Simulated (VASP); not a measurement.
Set up this calculation in VASP 6.6.1, as the native input.

* Task: single point
* Functional: PBEsol
* Potentials or basis: VASP PAW PBE potentials, release 64 (Bi_d, Se)
* Cutoff: 520 eV
* k mesh: 4 × 4 × 4
* Occupations: fermi-dirac, width 0.05 eV
* Spin: no spin polarisation
* Dipole correction: no
* Further INCAR settings: ALGO = Normal; EDIFF = 1e-07; NBANDS = 36

The structure of BiSe2 lies in POSCAR:

```
BiSe2
1.0
   -3.7601956140      2.4863349325      3.7810320116
    2.5151371558     -3.4648218617      3.4785816975
    4.6266944970      4.3712799891     -4.7268928920
Bi Se
2 4
Direct
   -0.0638978492      0.0606015779     -0.0279949911
    0.7948172660      0.2205868692      0.4755445620
    0.3733730740      0.3769906475      0.4943234540
    1.1332050482      0.5937792426      1.0041636246
    0.5406263582      0.2415494579      0.0277046002
    1.0324090585     -0.2338811025      0.5359045846
```

One way to write it, as run:

INCAR

```
  PREC = Accurate
  ENCUT = 520
  EDIFF = 1E-7
  ISMEAR = -1
  SIGMA = 0.05
  LREAL = False
  LASPH = True
  NELM = 100
  ALGO = Normal
  ISIF = 2
  LWAVE = False
  LCHARG = True
  GGA = PS
  LELF = True
  LVHAR = True
  NBANDS = 36
```

KPOINTS

```
regular mesh
0
Gamma
  4 4 4
```

Potentials or basis: VASP PAW PBE potentials, release 64 (Bi_d, Se).

The run is started by

```bash
$ cat potpaw_PBE.64/Bi_d/POTCAR potpaw_PBE.64/Se/POTCAR > POTCAR
$ mpirun -np 1 vasp_std > vasp.out
```

It gave:

The pressure is 0.0 GPa. The largest force is 0.012 eV/Å and the band gap on the k mesh is zero (bands 27 and 28 overlap by 0.76 eV).

Caveat: the PAW data sets were made with another functional, which shifts forces and pressure a little; spin-orbit coupling is left out, which moves the levels of the heavy elements.

Wall time 4.2 min on 1 thread of Intel(R) Xeon(R) Platinum 8559C (Emerald Rapids) (shared host), peak memory 0.41 GiB.
